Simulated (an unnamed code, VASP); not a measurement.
## Two plane-wave programs on S

The input INCAR:

```
PREC = Accurate
ENCUT = 520
EDIFF = 1E-6
ISMEAR = 0
SIGMA = 0.1
LREAL = F
LASPH = T
NELM = 100
ALGO = Normal
ISIF = 2
LWAVE = F
LCHARG = F
GGA = PE
NBANDS = 20
```

KPOINTS

```
Automatic mesh
0
Gamma
  8 8 12
```

POSCAR

```
S
1.0
    5.5325820519      0.1135610758      0.0038042960
    0.1135610758      5.5325820519      0.0038042960
    0.0019762424      0.0019762424      2.8771140290
S
4
Direct
    0.8729291567      0.8756326671      0.5067106279
    0.1243673329      0.1270708433      0.4932893721
    0.3890940261      0.6109059739      0.0000000000
    0.6136094843      0.3863905157      0.0000000000
```

Input for the unnamed code:

```yaml
crystal:
  lattice:
    - [5.5325820519, 0.1135610758, 0.003804296]
    - [0.1135610758, 5.5325820519, 0.003804296]
    - [0.0019762424, 0.0019762424, 2.877114029]
  atoms:
    - { symbol: S, position: [0.8729291567, 0.8756326671, 0.5067106279] }
    - { symbol: S, position: [0.1243673329, 0.1270708433, 0.4932893721] }
    - { symbol: S, position: [0.3890940261, 0.6109059739, 0.0] }
    - { symbol: S, position: [0.6136094843, 0.3863905157, 0.0] }
basis:
  ecutwfc: 420
kpoints:
  mp_grid: { grid: [8, 8, 12] }
hamiltonian:
  xc: pbe
scf:
  occupations: { method: gaussian, width: 0.1 }
output:
  forces: true
  stress: true
  eigenvalues: true
  write_density: true
  write_potential: true
  elf: true
  volumetric_format: npy
```

Alike in both runs: task single point; functional PBE; k mesh 8 × 8 × 12; occupations gaussian, width 0.1 eV; no spin polarisation.

|  | VASP | unnamed code |
| --- | --- | --- |
| version | VASP 6.6.1 | unnamed code |
| potentials or method | VASP PAW PBE potentials, release 64 (S) | scalar-relativistic, plane waves, PAW |
| plane-wave cutoff (eV) | 520 | 420 |
| valence electrons in the cell | 24 | 24 |

```csv
,VASP,unnamed code,unnamed code less VASP
gap on the k mesh at the Fermi level (eV),none,none,-
pressure (GPa),7.4,8.2,+0.87
"traceless stress, the component that is largest in VASP (GPa)",-14.55,-15.19,-0.644
rms of the force components (eV/Å),3.106,3.329,+0.2227
```

Atom by atom the forces differ by 0.246 eV/Å (rms over components). A gap of «none» marks a metal or a gap that the smearing closes.

Cost of the runs:

|  | unnamed code | VASP |
| --- | --- | --- |
| wall time | 64 s | not given |
| run on | 1 thread | 1 core |
| processor | not recorded | Intel Xeon Platinum 8259CL (Skylake/Cascade Lake) |
| launch command | `dft run input.yaml --threads 1 --pin off --max-ram 1331MiB --backend cpu --events-out ev --progress --plain --runs-dir out` | `mpirun -np 1 vasp_std > vasp.out` |

Each time is that of a single run on a host shared with other jobs, which can slow it. A time includes anything else that the run computed. The unnamed code was a development build. These times show the scale of the cost.
